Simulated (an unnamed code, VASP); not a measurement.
## B3F2 in VASP and in the unnamed code

The input INCAR:

```
SYSTEM = B3F2
ALGO     = Normal         ! electronic algorithm
EDIFF    = 1E-6           ! SCF threshold, eV
EDIFFG   = -0.01          ! ionic threshold
ENCUT    = 600            ! plane-wave cutoff, eV
GGA      = PE             ! functional
IBRION   = 2              ! ionic algorithm
ISIF     = 3              ! what is computed and relaxed
ISMEAR   = 0              ! smearing method
LASPH    = .True.         ! aspherical terms in the spheres
LCHARG   = .False.        ! write CHGCAR
LREAL    = .False.        ! projectors in reciprocal space
LWAVE    = .False.        ! write WAVECAR
NELM     = 80             ! most SCF steps
NSW      = 100            ! ionic steps
PREC     = Accurate       ! precision mode
SIGMA    = 0.1            ! smearing width, eV
```

Contents of KPOINTS:

```
k-points
0
Gamma
  18 18 4
  0 0 0
```

Contents of POSCAR:

```
B3F2
1.0
    2.5594598943      0.0000000000      0.0000000000
   -1.2797299472      2.2165572884      0.0000000000
    0.0000000000      0.0000000000     11.0008659773
B F
3 2
Direct
    0.0000000000      0.0000000000      0.0000000000
    0.3333333333      0.6666666667      0.4550240145
    0.6666666667      0.3333333333      0.5449759855
    0.3333333333      0.6666666667      0.3345945796
    0.6666666667      0.3333333333      0.6654054204
```

Input for the unnamed code:

```yaml
crystal:
  lattice:
    - [2.5594598943, 0.0, 0.0]
    - [-1.2797299472, 2.2165572884, 0.0]
    - [0.0, 0.0, 11.0008659773]
  atoms:
    - { symbol: B, position: [0.0, 0.0, 0.0] }
    - { symbol: B, position: [0.3333333333, 0.6666666667, 0.4550240145] }
    - { symbol: B, position: [0.6666666667, 0.3333333333, 0.5449759855] }
    - { symbol: F, position: [0.3333333333, 0.6666666667, 0.3345945796] }
    - { symbol: F, position: [0.6666666667, 0.3333333333, 0.6654054204] }
basis:
  ecutwfc: 420
kpoints:
  mp_grid: { grid: [18, 18, 4] }
hamiltonian:
  xc: pbe
scf:
  occupations: { method: gaussian, width: 0.1 }
output:
  forces: true
  stress: true
  eigenvalues: true
relax:
  adjacent_minimum: "off"
  f_tol: 0.01
  max_steps: 80
  cell: { stress_tol: 0.05 }
```

Alike in both runs: task relaxation of cell and atoms; functional PBE; k mesh 18 × 18 × 4; occupations gaussian, width 0.1 eV; no spin polarisation.

```csv
,VASP,unnamed code
version,VASP 6.6.1,unnamed code
potentials or method,"VASP PAW PBE potentials, release 64 (B, F)","scalar-relativistic, plane waves, PAW"
plane-wave cutoff (eV),600,420
valence electrons in the cell,23,23
```

|  | VASP | unnamed code | unnamed code less VASP |
| --- | --- | --- | --- |
| gap on the k mesh at the Fermi level, each at its own relaxed structure (eV) | none | none | - |
| relaxed volume (Å³/atom) | 11.68 | 12.48 | +0.800 |
| relaxed length of the cell vector where the two differ most in proportion (Å) | 10.313 | 11.001 | +0.6876 |

A gap of «none» marks a metal or a gap that the smearing closes. One of these differences is far larger than is usual between the two programs; its cause wasn't traced.

Run times:

|  | VASP | unnamed code |
| --- | --- | --- |
| wall time | not given | 17 s |
| run on | 1 core | 1 thread |
| processor | Intel Xeon 6975P-C (Granite Rapids) | Arm Neoverse V1 |
| launch command | `mpirun -np 1 vasp_std > vasp.out` | `dft run input.yaml --threads 1 --pin off --max-ram 2560MiB --backend cpu --events-out ev --progress --plain --runs-dir out` |

Each run was timed once on a shared host, so it is rough. The unnamed code's time covers its whole relaxation, of 2 steps. The unnamed code was a development build.
